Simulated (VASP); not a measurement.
H2Os, 3 atoms in the cell. Symmetry: P4/mmm, No. 123, tetragonal system. The conventional cell has a = 2.570 Å, b = 2.570 Å, c = 4.594 Å, α = 90.00°, β = 90.00°, γ = 90.00°. Within 2.6 Å of H (site symmetry 4mm) lie 5 H at 1.87 to 2.57 Å and 4 Os at 2.04 Å. Os (site symmetry 4/mmm) has 8 H at 2.04 Å and 4 Os at 2.57 Å within 2.7 Å. The cell was generated, and may not be a known phase.

* Program: VASP 6.6.1
* Task: relaxation of cell and atoms
* Functional: PBE
* Potentials or basis: VASP PAW PBE potentials, release 64 (H, Os_sv_GW)
* Cutoff: 560 eV
* k mesh: 18 × 18 × 10
* Occupations: gaussian, width 0.1 eV
* Spin: no spin polarisation
* Dipole correction: no
* Further INCAR settings: ALGO = Normal; EDIFF = 1e-07; IBRION = 2; EDIFFG = -0.01; NSW = 100; ISIF = 3

Potentials or basis: VASP PAW PBE potentials, release 64 (H, Os_sv_GW).

The run is started by

```console
$ cat potpaw_PBE.64/H/POTCAR potpaw_PBE.64/Os_sv_GW/POTCAR > POTCAR
$ mpirun -np 1 vasp_std > vasp.out
```

Hardware: 1 thread of Intel(R) Xeon(R) 6975P-C (Granite Rapids), on a shared host.

Task: Estimate the wall time of this run.

Result: It took 9 min on 1 thread of Intel(R) Xeon(R) 6975P-C (Granite Rapids), with other jobs on the host, peak memory 0.3 GiB. Counts: scf iterations 150, k points 330, ion steps 17.
